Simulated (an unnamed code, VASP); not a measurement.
## One calculation of Ca, two programs

```xyz
1
Lattice="3.4306 0.0000 0.0000 0.0000 3.4306 0.0000 0.0000 0.0000 3.4306" Properties=species:S:1:pos:R:3 pbc="T T T"
Ca    0.0000    0.0000    0.0000
```

Alike in both runs: functional PBE; dispersion D3(BJ); k mesh 12 × 12 × 12; occupations fermi-dirac, width 0.1 eV; no spin polarisation.

The unnamed code relaxed the structure, and its values are those at the end. VASP's run is a single point on that final structure, the one shown.

|  | VASP | unnamed code |
| --- | --- | --- |
| version | VASP 6.6.1 | unnamed code |
| potentials or method | VASP PAW PBE potentials, release 64 (Ca_sv), cutoff 520 eV | plane waves, PAW |
| valence electrons in the cell | 10 | 10 |

|  | VASP | unnamed code | unnamed code less VASP |
| --- | --- | --- | --- |
| pressure (GPa) | 0.0 | 0.0 | 0.00 |

Cost of the runs:

|  | unnamed code | VASP |
| --- | --- | --- |
| wall time | 10 s | not given |
| run on | 1 thread | 1 core |
| processor | Arm Neoverse V2 | Intel Xeon 6975P-C (Granite Rapids) |
| launch command | not recorded | `mpirun -np 1 vasp_std > vasp.out` |

Each time is that of a single run on a host shared with other jobs, which can slow it. The unnamed code's time covers its whole relaxation, of 11 steps. The unnamed code was a development build.
